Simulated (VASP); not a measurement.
Wanted: the native input for a VASP 6.6.1 run.

- Task: single point
- Functional: PBE
- Potentials or basis: VASP PAW PBE potentials, release 64 (Cs_sv, B)
- Cutoff: 500 eV
- k mesh: 6 × 6 × 4
- Occupations: gaussian, width 0.1 eV
- Spin: no spin polarisation
- Dipole correction: no
- Further INCAR settings: ALGO = Normal; EDIFF = 1e-06; NBANDS = 13

The structure of CsB lies in POSCAR:

```
CsB
1.0
    3.8453997600      0.0000000000      0.0000000000
   -1.9226998800      3.3302138800      0.0000000000
    0.0000000000      0.0000000000      6.0406257900
Cs B
1 1
Direct
    0.6666666700      0.3333333300      0.5000000000
    0.3333333300      0.6666666700      0.0000000000
```

The cell was generated, and may not be a known phase.

One way to write it, as run:

INCAR

```
PREC = Accurate
ENCUT = 500
EDIFF = 1E-6
ISMEAR = 0
SIGMA = 0.1
LREAL = F
LASPH = T
NELM = 120
ALGO = Normal
ISIF = 2
LWAVE = F
LCHARG = F
GGA = PE
NBANDS = 13
GGA_COMPAT = F
```

KPOINTS

```
Automatic mesh
0
Gamma
  6 6 4
```

Potentials or basis: VASP PAW PBE potentials, release 64 (Cs_sv, B).

The run is started by

```bash
$ cat potpaw_PBE.64/Cs_sv/POTCAR potpaw_PBE.64/B/POTCAR > POTCAR
$ mpirun -np 1 vasp_std > vasp.out
```

It gave:

| Item | Value |
| --- | --- |
| Pressure | -1.6 GPa |
| Band gap on the k mesh | zero (bands 6 and 7 overlap by 0.54 eV) |

Caveat: the stress differs along the axes, from -6 to 1 GPa; spin-orbit coupling is left out, which moves the levels of the heavy elements.

Run time: 21 s on 1 thread of Intel Xeon 8259CL, on a shared host, peak memory 0.19 GiB.
